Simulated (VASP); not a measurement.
Set up this calculation in VASP 6.6.1, as the native input.

```yaml
Task: single point
Functional: PBE
Potentials_or_basis: VASP PAW PBE potentials, release 64 (Bi_d, Te)
Cutoff: 520 eV
k_mesh: 8 × 8 × 6
Occupations: gaussian, width 0.05 eV
Spin: no spin polarisation
Dipole_correction: no
Further_INCAR_settings: ALGO = Normal; EDIFF = 1e-06; NBANDS = 29
```

The structure of BiTe lies in POSCAR:

```
BiTe
1.0
    4.2327920217      0.0000000000      0.0000000000
   -2.1163960108      3.6657054197      0.0000000000
    0.0000000000      0.0000000000      8.7282977335
Bi Te
2 2
Direct
    0.3333333333      0.6666666667      0.2500000000
    0.6666666667      0.3333333333      0.7500000000
    0.0000000000      0.0000000000      0.0000000000
    0.0000000000      0.0000000000      0.5000000000
```

The input as run:

INCAR

```
PREC     = Accurate       # precision mode
ENCUT    = 520            # plane-wave cutoff, eV
EDIFF    = 1E-6           # SCF threshold, eV
ISMEAR   = 0              # smearing method
SIGMA    = 0.05           # smearing width, eV
LREAL    = F              # projectors in reciprocal space
LASPH    = T              # aspherical terms in the spheres
NELM     = 80             # most SCF steps
ALGO     = Normal         # electronic algorithm
ISIF     = 2              # what is computed and relaxed
LWAVE    = F              # write WAVECAR
LCHARG   = F              # write CHGCAR
GGA      = PE             # functional
NBANDS   = 29             # bands
```

KPOINTS

```
Automatic mesh
0
Gamma
  8 8 6
```

Potentials or basis: VASP PAW PBE potentials, release 64 (Bi_d, Te).

Command:

```sh
$ cat potpaw_PBE.64/Bi_d/POTCAR potpaw_PBE.64/Te/POTCAR > POTCAR
$ mpirun -np 1 vasp_std > vasp.out
```

Results of the run:

```json
{"Pressure": "-0.9 GPa", "Band gap on the k mesh": "zero (bands 21 and 22 overlap by 2.49 eV)"}
```

Caveat: spin-orbit coupling is left out, which moves the levels of the heavy elements.

Run time: 2 min on 1 thread of Intel(R) Xeon(R) Platinum 8559C (Emerald Rapids), on a shared host, peak memory 0.31 GiB.
